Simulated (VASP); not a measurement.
The system is Zn2InO.

```
Zn In O
1.0
     3.83234    0.00000    0.00000
    -1.91617    3.31891    0.00000
     0.00000    0.00000    4.85276
Zn In O
2 1 1
Cartesian
  0.0000 0.0000 1.2141
  0.0000 0.0000 3.6387
  1.9162 1.1063 2.4264
  0.0000 2.2126 0.0000
```

The cell was generated, and may not be a known phase.

| Property | Result |
| --- | --- |
| Program | VASP 6.6.1 |
| Task | relaxation of cell and atoms |
| Functional | PBE |
| Potentials or basis | VASP PAW PBE potentials, release 64 (Zn, In_d, O) |
| Cutoff | 600 eV |
| k mesh | 6 × 6 × 4 |
| Occupations | gaussian, width 0.1 eV |
| Spin | no spin polarisation |

At the start: pressure 14.2 GPa; volume 15.43 Å³/atom.

Where does the relaxation end?

Over 35 steps the energy falls by 688.9 meV/atom and the volume is 15.29 Å³/atom (-0.9 %); space group P-6m2 (No. 187, to 0.1 Å) before and after.

The path:
```csv
step,energy change (eV),largest force (eV/Å),pressure (GPa),volume (Å³)
1,0.0000,2.0958,14.22,61.72
2,-0.5812,0.3096,-1.99,74.78
3,-0.5867,0.4467,-0.94,73.19
4,-0.5868,0.4251,-1.06,73.43
5,-0.6231,0.2079,-0.46,72.61
6,-0.6875,0.5836,1.85,70.15
7,-0.6934,1.0567,3.28,68.94
8,-0.6995,1.0744,3.33,68.87
9,-0.7195,1.1224,3.48,68.66
10,-0.7733,1.1877,3.51,68.21
11,-0.9391,1.3743,3.65,67.28
12,-1.2796,2.3644,5.35,65.23
13,-1.4006,5.7208,13.04,60.48
14,-1.4533,4.8092,10.49,61.68
15,-1.4770,4.8892,10.60,61.56
16,-1.5344,5.1660,11.05,61.19
17,-1.5445,5.9070,12.79,60.36
18,-1.5566,5.6779,12.18,60.62
19,-1.6160,5.4773,11.59,60.72
20,-1.7803,4.9169,10.13,61.00
21,-2.0527,3.9649,7.36,61.56
22,-2.4099,2.5567,2.84,62.64
23,-2.5731,0.9169,-3.79,64.60
24,-2.5907,1.2200,-2.39,64.14
25,-2.5905,1.2647,-2.21,64.07
26,-2.6101,1.2092,-2.05,63.83
27,-2.6603,1.0374,-1.19,63.11
28,-2.7208,0.7262,0.48,61.67
29,-2.6768,0.0518,4.79,58.82
30,-2.7304,0.5286,1.77,60.74
31,-2.7476,0.2689,0.67,61.13
32,-2.7542,0.0163,-0.40,61.53
33,-2.7542,0.0009,-0.47,61.56
34,-2.7551,0.0047,-0.26,61.40
35,-2.7557,0.0102,0.01,61.14
```

Final structure:
```cif
data_structure
_symmetry_space_group_name_H-M 'P 1'
_symmetry_Int_Tables_number 1
_cell_length_a 3.1805
_cell_length_b 3.1805
_cell_length_c 6.9794
_cell_angle_alpha 90.000
_cell_angle_beta 90.000
_cell_angle_gamma 120.000
_cell_volume 61.14
loop_
_atom_site_label
_atom_site_type_symbol
_atom_site_fract_x
_atom_site_fract_y
_atom_site_fract_z
_atom_site_occupancy
Zn1 Zn 0.00000 0.00000 0.18405 1
Zn2 Zn 0.00000 0.00000 0.81595 1
In1 In 0.66667 0.33333 0.50000 1
O1 O 0.33333 0.66667 0.00000 1
```

Caveat: a cell axis changed by over 15 % at a fixed basis, so the end point is rough.

Timing: the PBE cell relaxation behind this (4 atoms in its input) took 6.1 min on one MPI rank of Intel Xeon 6975P-C (Granite Rapids). The command was `mpirun -np 1 vasp_std > vasp.out`. The host was shared, so the time is rough.
